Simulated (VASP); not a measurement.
Set up this calculation in VASP 6.6.1, as the native input.

```
Task                   : relaxation of shape and atoms at fixed volume
Functional             : PBE
Potentials or basis    : VASP PAW PBE potentials, release 64 (Sn_d, O)
Cutoff                 : 600 eV
k mesh                 : 6 × 6 × 8
Occupations            : gaussian, width 0.02 eV
Spin                   : no spin polarisation
Dipole correction      : no
Further INCAR settings : ALGO = Normal; EDIFF = 1e-06; IBRION = 2; EDIFFG = -0.01; NSW = 50; ISIF = 4
```

The structure of SnO2 lies in POSCAR:

```
SnO2
1.0
    4.9347027513      0.0000000000      0.0000000000
    0.0000000000      4.9349511786      0.0000000000
    0.0000000000      0.0000000000      3.2846978789
Sn O
2 4
Direct
    0.5000000000      0.5000000000      0.5000000000
    0.0000000000      0.0000000000      0.0000000000
    0.3073032038      0.3073781070      0.0000000000
    0.8073032038      0.1926218930      0.5000000000
    0.1926967962      0.8073781070      0.5000000000
    0.6926967962      0.6926218930      0.0000000000
```

One way to write it, as run:

INCAR

```
SYSTEM = SnO2
ALGO     = Normal         ! electronic algorithm
EDIFF    = 1E-6           ! SCF threshold, eV
EDIFFG   = -0.01          ! ionic threshold
ENCUT    = 600            ! plane-wave cutoff, eV
GGA      = PE             ! functional
IBRION   = 2              ! ionic algorithm
ISIF     = 4              ! what is computed and relaxed
ISMEAR   = 0              ! smearing method
LASPH    = .True.         ! aspherical terms in the spheres
LCHARG   = .False.        ! write CHGCAR
LREAL    = .False.        ! projectors in reciprocal space
LWAVE    = .False.        ! write WAVECAR
NELM     = 100            ! most SCF steps
NSW      = 50             ! ionic steps
PREC     = Accurate       ! precision mode
SIGMA    = 0.02           ! smearing width, eV
```

KPOINTS

```
k-points
0
Gamma
  6 6 8
  0 0 0
```

Potentials or basis: VASP PAW PBE potentials, release 64 (Sn_d, O).

Run with:

```sh
$ cat potpaw_PBE.64/Sn_d/POTCAR potpaw_PBE.64/O/POTCAR > POTCAR
$ mpirun -np 1 vasp_std > vasp.out
```

It gave:

```
Energy gained by relaxing    : 0.5 meV/atom
Ionic steps                  : 3
Pressure after relaxing      : -8.0 GPa
Largest force after relaxing : 0.005 eV/Å
Band gap on the k mesh       : 0.18 eV
```

Caveat: semilocal functionals underestimate gaps, and a narrow one can read as zero; spin-orbit coupling is left out, which moves the levels of the heavy elements.

It took 3.8 min on 1 thread of AMD EPYC 9R45 96-Core Processor (Zen 5) (shared host), peak memory 0.31 GiB.
